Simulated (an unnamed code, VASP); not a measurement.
Zn2SnO: VASP beside the unnamed code

```
Zn Sn O
1.0
     4.91025    0.00000    0.00000
     0.00000    4.91025    0.00000
     0.00000    0.00000    5.74029
Zn Sn O
4 2 2
Direct
  0.50000 0.50000 0.00000
  0.00000 0.00000 0.00000
  0.00000 0.50000 0.12957
  0.50000 0.00000 0.87043
  0.50000 0.50000 0.50000
  0.00000 0.00000 0.50000
  0.00000 0.50000 0.48588
  0.50000 0.00000 0.51412
```

Change from the starting cell: species swapped into the HoNiSb2 type (P4/nmm, No. 129).

Alike in both runs: functional PBE; k mesh 8 × 8 × 8; occupations gaussian, width 0.1 eV; no spin polarisation.

The unnamed code relaxed the structure, and its values are those at the end. VASP's run is a single point on that final structure, the one shown.

|  | VASP | unnamed code |
| --- | --- | --- |
| version | VASP 6.6.1 | unnamed code |
| potentials or method | VASP PAW PBE potentials, release 64 (Zn, Sn_d, O) | scalar-relativistic, plane waves, PAW |
| plane-wave cutoff (eV) | 600 | 420 |
| valence electrons in the cell | 88 | 88 |

```csv
,VASP,unnamed code,unnamed code less VASP
gap on the k mesh at the Fermi level (eV),none,none,-
pressure (GPa),0.2,0.0,-0.21
rms of the force components (eV/Å),0.020,0.001,-0.0194
```

A gap of «none» marks a metal or a gap that the smearing closes.

Time and hardware:

|  | VASP | unnamed code |
| --- | --- | --- |
| wall time | not given | 8.7 min |
| run on | 1 core | 1 thread |
| processor | Intel Xeon 6975P-C (Granite Rapids) | Intel Xeon at 2.5 GHz (Skylake/Cascade Lake) |
| launch command | `mpirun -np 1 vasp_std > vasp.out` | `dft run input.yaml --threads 1 --pin off --max-ram 2560MiB --backend cpu --events-out ev --progress --plain --runs-dir out` |

Each time is that of a single run on a host shared with other jobs, which can slow it. The unnamed code's time covers its whole relaxation, of 5 steps. The unnamed code was a development build. These times show the scale of the cost.
